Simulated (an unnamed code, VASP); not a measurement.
PdSO: VASP beside the unnamed code

```
CELL_PARAMETERS angstrom
3.28952 0.00000 0.00000
-1.64476 2.84881 0.00000
0.00000 0.00000 29.16413
ATOMIC_POSITIONS crystal
Pd 0.00000 0.00000 0.31204
O 0.33333 0.66667 0.34501
S 0.66667 0.33333 0.26874
```

Alike in both runs: task single point; functional r2SCAN; k mesh 12 × 12 × 1; no spin polarisation.

|  | VASP | unnamed code |
| --- | --- | --- |
| version | VASP 6.6.1 | unnamed code |
| potentials or method | VASP PAW PBE potentials, release 64 (Pd, O, S) | plane waves, PAW |
| plane-wave cutoff (eV) | 520 | 500 |
| occupations | gaussian, width 0.01 eV | fixed |
| valence electrons in the cell | 22 | 30 |

|  | VASP | unnamed code | unnamed code less VASP |
| --- | --- | --- | --- |
| gap on the k mesh at the Fermi level (eV) | 0.99 | 1.00 | +0.013 |
| rms of the force components (eV/Å) | 0.013 | 0.000 | -0.0126 |

VASP's potentials were made for PBE, not for r2SCAN. Atom by atom the forces differ by 0.013 eV/Å (rms over components). VASP's potentials hold 22 valence electrons a cell and the unnamed code's 30, so a difference there can come from the potentials and not from the codes.

Cost of the runs:

- unnamed code: 11 s of wall time on 4 threads of an Arm Neoverse V2, started by `dft run input.yaml --threads 4 --pin off --max-ram 5529MiB --backend cpu --events-out ev --progress --plain --runs-dir out`.

Each run was timed once on a shared host, so it is rough. A run may also have computed things that aren't shown. The unnamed code was a development build. These times show the scale of the cost.
